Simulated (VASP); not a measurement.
# MgS (Niningerite) (Fm-3m) in VASP: G0W0 quasiparticle levels with PBEsol

Aim: the G0W0 quasiparticle levels of MgS (Niningerite) with PBEsol.

All numbers are computed with VASP 6.6.1; they aren't measurements. Logs are shortened: lines on timing, memory, paths and dates and some standing lists are left out, and cuts for length are marked.

## Step 1: The cell of the first run

The structure is cubic, space group Fm-3m (No. 225). Conventional cell: a = 5.203 Å, b = 5.203 Å, c = 5.203 Å, α = 90.00°, β = 90.00°, γ = 90.00°. Mg (site symmetry m-3m) has 6 S at 2.60 Å within 3.4 Å. S (site symmetry m-3m) has 6 Mg at 2.60 Å within 3.4 Å.

## Step 2: G0W0 quasiparticle levels, PBEsol

File POSCAR:

```
MgS
1.0
    0.0000000000      2.6015177400      2.6015177400
    2.6015177400      0.0000000000      2.6015177400
    2.6015177400      2.6015177400      0.0000000000
Mg S
1 1
Direct
    0.0000000000      0.0000000000      0.0000000000
    0.5000000000      0.5000000000      0.5000000000
```

File INCAR.step1:

```
ALGO     = Normal         # electronic algorithm
EDIFF    = 1E-8           # SCF threshold, eV
ENCUT    = 500            # plane-wave cutoff, eV
GGA      = PS             # functional
ISMEAR   = 0              # smearing method
LASPH    = T              # aspherical terms in the spheres
LCHARG   = F              # write CHGCAR
LREAL    = F              # projectors in reciprocal space
LWAVE    = T              # write WAVECAR
NELM     = 80             # most SCF steps
PREC     = Accurate       # precision mode
SIGMA    = 0.01           # smearing width, eV
```

File INCAR.step2:

```
ALGO     = Exact          # electronic algorithm
EDIFF    = 1E-8           # SCF threshold, eV
ENCUT    = 500            # plane-wave cutoff, eV
GGA      = PS             # functional
ISMEAR   = 0              # smearing method
ISTART   = 1            
LASPH    = T              # aspherical terms in the spheres
LCHARG   = F              # write CHGCAR
LOPTICS  = T              # frequency-dependent dielectric function
LREAL    = F              # projectors in reciprocal space
LWAVE    = T              # write WAVECAR
NBANDS   = 34             # bands
NELM     = 1              # most SCF steps
PREC     = Accurate       # precision mode
SIGMA    = 0.01           # smearing width, eV
```

File INCAR.step3:

```
ALGO     = EVGW0          # electronic algorithm
EDIFF    = 1E-8           # SCF threshold, eV
ENCUT    = 500            # plane-wave cutoff, eV
ENCUTGW  = 60             # cutoff of the response function
GGA      = PS             # functional
ISMEAR   = 0              # smearing method
ISTART   = 1            
LASPH    = T              # aspherical terms in the spheres
LCHARG   = F              # write CHGCAR
LREAL    = F              # projectors in reciprocal space
LWAVE    = F              # write WAVECAR
NBANDS   = 34             # bands
NBANDSGW = 12           
NELMGW   = 1            
NOMEGA   = 48             # frequency points
PREC     = Accurate       # precision mode
PRECFOCK = Fast         
SIGMA    = 0.01           # smearing width, eV
```

File KPOINTS:

```
k-points
0
Gamma
  4 4 4
```

Potentials or basis: VASP PAW PBE potentials, release 64 (Mg_GW, S_GW).

Run with:

```console
cat potpaw_PBE.64/Mg_GW/POTCAR potpaw_PBE.64/S_GW/POTCAR > POTCAR
cp INCAR.step1 INCAR
mpirun -np 1 vasp_std > vasp.out
cp INCAR.step2 INCAR
mpirun -np 1 vasp_std > vasp.out
cp INCAR.step3 INCAR
mpirun -np 1 vasp_std > vasp.out
```

OUTCAR:

```text
EDIFF = 1E-8
   ENCUT = 500
   ENCUTGW = 60
   GGA = PS
   ISMEAR = 0
   ISTART = 1
   LASPH = T
   LREAL = F
   NELMGW = 1
   PREC = Accurate
   PRECFOCK = Fast

 ion  position               nearest neighbor table
   1  0.000  0.000  0.000-
   2  0.500  0.500  0.500-

  LATTYP: Found a face centered cubic cell.
 ALAT       =     5.2030354800

  Lattice vectors:

 A1 = (   0.0000000000,   2.6015177400,   2.6015177400)
 A2 = (   2.6015177400,   0.0000000000,   2.6015177400)
 A3 = (   2.6015177400,   2.6015177400,   0.0000000000)

Analysis of symmetry for initial positions (statically):
=====================================================================
 Subroutine PRICEL returns:
 Original cell was already a primitive cell.

 Routine SETGRP: Setting up the symmetry group for a
 face centered cubic supercell.

 Subroutine GETGRP returns: Found 48 space group operations
 (whereof 48 operations were pure point group operations)
 out of a pool of 48 trial point group operations.

The static configuration has the point symmetry O_h .

Analysis of symmetry for dynamics (positions and initial velocities):
=====================================================================
 Subroutine PRICEL returns:
 Original cell was already a primitive cell.

 Routine SETGRP: Setting up the symmetry group for a
 face centered cubic supercell.

 Subroutine GETGRP returns: Found 48 space group operations
 (whereof 48 operations were pure point group operations)
 out of a pool of 48 trial point group operations.

The dynamic configuration has the point symmetry O_h .

 Subroutine INISYM returns: Found 48 space group operations
 (whereof 48 operations are pure point group operations),
 and found     1 'primitive' translations

----------------------------------------------------------------------------------------

                                     Primitive cell

  volume of cell :      35.2136

  direct lattice vectors                    reciprocal lattice vectors
     0.000000000  2.601517740  2.601517740    -0.192195499  0.192195499  0.192195499
     2.601517740  0.000000000  2.601517740     0.192195499 -0.192195499  0.192195499
     2.601517740  2.601517740  0.000000000     0.192195499  0.192195499 -0.192195499

  length of vectors
     3.679101671  3.679101671  3.679101671     0.332892369  0.332892369  0.332892369

  position of ions in fractional coordinates (direct lattice)
     0.000000000  0.000000000  0.000000000
     0.500000000  0.500000000  0.500000000

  ion indices of the primitive-cell ions
   primitive index   ion index
                 1           1
                 2           2

----------------------------------------------------------------------------------------

 KPOINTS: k-points

Automatic generation of k-mesh.
 Grid dimensions read from file:
 generate k-points for:    4    4    4

 Generating k-lattice:

  Cartesian coordinates                     Fractional coordinates (reciprocal lattice)
    -0.048048875  0.048048875  0.048048875     0.250000000  0.000000000  0.000000000
     0.048048875 -0.048048875  0.048048875     0.000000000  0.250000000  0.000000000
     0.048048875  0.048048875 -0.048048875     0.000000000  0.000000000  0.250000000

  Length of vectors
     0.083223092  0.083223092  0.083223092

  Shift w.r.t. Gamma in fractional coordinates (k-lattice)
     0.000000000  0.000000000  0.000000000

 Subroutine IBZKPT returns following result:
 ===========================================

 Found      8 irreducible k-points:

 Following reciprocal coordinates:
            Coordinates               Weight
  0.000000  0.000000  0.000000      1.000000
  0.250000  0.000000  0.000000      8.000000
  0.500000  0.000000  0.000000      4.000000
  0.250000  0.250000  0.000000      6.000000
  0.500000  0.250000  0.000000     24.000000
 -0.250000  0.250000  0.000000     12.000000
  0.500000  0.500000  0.000000      3.000000
 -0.250000  0.500000  0.250000      6.000000
   k-points           NKPTS =      8   k-points in BZ     NKDIM =     64   number of bands    NBANDS=     34
   number of dos      NEDOS =    301   number of ions     NIONS =      2
   total plane-waves  NPLWV =  21952
   dimension x,y,z NGX =    28 NGY =   28 NGZ =   28
   dimension x,y,z NGXF=    56 NGYF=   56 NGZF=   56
   ions per type =               1   1
   NGX,Y,Z   is equivalent  to a cutoff of  12.65, 12.65, 12.65 a.u.
   NGXF,Y,Z  is equivalent  to a cutoff of  25.30, 25.30, 25.30 a.u.
 SYSTEM =  unknown system
   PREC   = accura    normal or accurate (medium, high low for compatibility)
   ISTART =      1    job   : 0-new  1-cont  2-samecut
   ICHARG =      0    charge: 1-file 2-atom 10-const
   ISPIN  =      1    spin polarized calculation?
   LNONCOLLINEAR =      F non collinear calculations
   LSORBIT =      F    spin-orbit coupling
   LASPH  =      T    aspherical Exc in radial PAW
   ENCUT  =  500.0 eV  36.75 Ry    6.06 a.u.   6.71  6.71  6.71*2*pi/ulx,y,z
   NELM   =     60;   NELMIN=  2; NELMDL=  0     # of ELM steps
   EDIFF  = 0.1E-07   stopping-criterion for ELM
   LREAL  =      F    real-space projection
   EDIFFG = 0.1E-06   stopping-criterion for IOM
   NSW    =      0    number of steps for IOM
   IBRION =     -1    ionic relax: 0-MD 1-quasi-New 2-CG
   NFREE  =      0    steps in history (QN), initial steepest desc. (CG)
   ISIF   =      0    stress and relaxation
   ISYM   =      3    0-nonsym 1-usesym 2-fastsym
   POTIM  = 0.5000    time-step for ionic-motion
   TEBEG  =    0.0;   TEEND  =   0.0 temperature during run
   PSTRESS=    0.0 pullay stress
   NELECT =       8.0000    total number of electrons
   NUPDOWN=      -1.0000    fix difference up-down
   EMIN   =  10.00;   EMAX   =-10.00  energy-range for DOS
   EFERMI =   0.00;   METHOD = LEGACY
   ISMEAR =     0;   SIGMA  =   0.01  broadening in eV -4-tet -1-fermi 0-gaus
   EFERMI_NEDOS =   21; number of points for ismear=-14 and -15
   IALGO  =     38    algorithm
   IMIX   =      4    mixing-type and parameters
     AMIX     =   0.40;   BMIX     =  1.00
     AMIX_MAG =   1.60;   BMIX_MAG =  1.00
  volume/ion in A,a.u.               =      17.61       118.82
  Fermi-wavevector in a.u.,A,eV,Ry     =   0.998929  1.887702 13.576703  0.997860
  Thomas-Fermi vector in A             =   2.131185
   LORBIT       =      0    0 simple, 1 ext, 2 COOP (PROOUT), +10 PAW based schemes
   GGA     = PS    functional components
   LHFCALC =     T    Hartree Fock is set to
   PRECFOCK=fast      Normal, Fast or Accurate (Low or Medium for compatibility)
   ENCUT4O =  -1.0   cutoff for four orbital integrals eV
   NKREDX  =     1    reduce k-point grid by
   NKREDY  =     1    reduce k-point grid by
   NKREDZ  =     1    reduce k-point grid by
   AEXX    =    1.0000 exact exchange contribution
   HFSCREEN=    0.0000 screening length (either q_TF or 0.3 A-1)
   HFSCREENC=   0.0000 screening length for correlation (either q_TF or 0.3 A-1)
   ENCUTFOCK=  -1.0 apply spherical cutoff to Coloumb kernel
   IVDW    =     0    specifies the selected vdW correction
   LEPSILON=     F    determine dielectric tensor
   LRPA    =     F    only Hartree local field effects (RPA)
   LRPAFORCE           =     F    calculate RPA forces
   ENCUTGW             =  60.0    cutoff for response function in eV
   ENCUTGWSOFT         =  48.0    soft cutoff for Coulomb kernel in GW response function in eV
   ENCUTLF             =  -1.0    cutoff for local field effects
   NELMGW              =     1    number of iterations in solving QP/BSE equation
   NELMHF              =     1    number of iterations in the inner HF iteration
   NKREDLFX            =     1    NKREDLFY  =   1   NKREDLFZ  =   1
 non-spin polarized calculation
 Gauss-broadening in eV      SIGMA  =   0.01
  energy-cutoff  :      500.00
  volume of cell :       35.21
 maximum number of plane-waves:       896
 NGX is ok and might be reduce to    28
  NGX = 16; NGY = 16; NGZ = 16
   NGX = 13   NGY = 13   NGZ = 13
 maximum number of plane-waves:        43
 NGX is ok and might be reduce to    10

 QP shifts <psi_nk| G(iteration)W_0 |psi_nk>: iteration 1
 for sc-GW calculations column KS-energies equals QP-energies in previous step
 and V_xc(KS)=  KS-energies - (<T + V_ion + V_H > + <T+V_H+V_ion>^1  + <V_x>^1)

 k-point   1 :       0.0000    0.0000    0.0000
  band No.  KS-energies  QP-energies   sigma(KS)   V_xc(KS)     V^pw_x(r,r')   Z            occupation Imag(sigma)

      1      -8.9684      -9.4159     -13.1783     -12.5467     -20.7942       0.7085       2.0000       1.5407
      2       3.7205       3.3104     -13.7802     -13.2500     -16.2322       0.7735       2.0000       0.0820
      3       3.7205       3.3104     -13.7802     -13.2500     -16.2322       0.7735       2.0000       0.0820
      4       3.7205       3.3104     -13.7802     -13.2500     -16.2322       0.7735       2.0000       0.0820
      5       7.2998       8.2210      -9.0161     -10.1763      -5.3975       0.7940       0.0000      -0.0829
      6      11.5032      12.4989      -8.2253      -9.4891      -4.2306       0.7879       0.0000      -0.1093
      7      11.5032      12.4989      -8.2253      -9.4891      -4.2306       0.7879       0.0000      -0.1093
      8      11.5032      12.4989      -8.2253      -9.4891      -4.2306       0.7879       0.0000      -0.1093
      9      13.9040      15.1703      -8.8899     -10.5366      -4.5697       0.7691       0.0000      -0.1711
     10      13.9040      15.1703      -8.8899     -10.5366      -4.5697       0.7691       0.0000      -0.1711
     11      16.0067      16.4003      -7.0568      -7.5801      -1.8377       0.7521       0.0000      -0.3541
     12      16.7674      17.6159      -7.4839      -8.6179      -2.0602       0.7481       0.0000      -0.4605

 k-point   2 :       0.2500    0.0000    0.0000
  band No.  KS-energies  QP-energies   sigma(KS)   V_xc(KS)     V^pw_x(r,r')   Z            occupation Imag(sigma)
[... 97 lines left out ...]
      1      -7.2103      -7.4099     -14.0038     -13.7176     -21.3856       0.6973       2.0000       1.1227
      2       0.4240      -0.2927     -12.2189     -11.2597     -15.2780       0.7472       2.0000       0.1344
      3       0.4240      -0.2927     -12.2189     -11.2597     -15.2780       0.7472       2.0000       0.1344
      4       1.3142       0.7323     -12.2346     -11.4690     -14.9214       0.7601       2.0000       0.1086
      5       8.8944       9.9446      -9.1292     -10.4669      -5.6343       0.7851       0.0000      -0.0913
      6      11.5166      12.4964      -8.9379     -10.1995      -4.8741       0.7766       0.0000      -0.1244
      7      11.5166      12.4964      -8.9379     -10.1995      -4.8741       0.7766       0.0000      -0.1244
      8      11.6399      12.6531      -8.1870      -9.5022      -3.8757       0.7704       0.0000      -0.1432
      9      17.8891      18.8696      -8.6894      -9.9962      -3.1171       0.7503       0.0000      -0.5650
     10      17.8891      18.8696      -8.6894      -9.9962      -3.1171       0.7503       0.0000      -0.5650
     11      19.2084      20.4432      -9.1167     -10.7381      -3.7128       0.7615       0.0000      -0.6081
     12      19.3665      20.8773     -10.0601     -12.0612      -4.7427       0.7549       0.0000      -0.5262
```

Wall time 22 s (1 thread of Intel Xeon 6975P-C (Granite Rapids), shared host); peak memory 0.3 GiB.

Results:

```
Band gap on the k mesh, mean-field level : 2.67 eV, indirect (least direct gap 3.58 eV)
Quasiparticle gap                        : 3.97 eV
Least direct quasiparticle gap           : 4.91 eV
```

Caveat: the k points lie up to 0.52 Å⁻¹ apart; bands, screening cutoff and mesh are small and nothing is extrapolated, so the quasiparticle values aren't converged. A k mesh can miss the band edges.
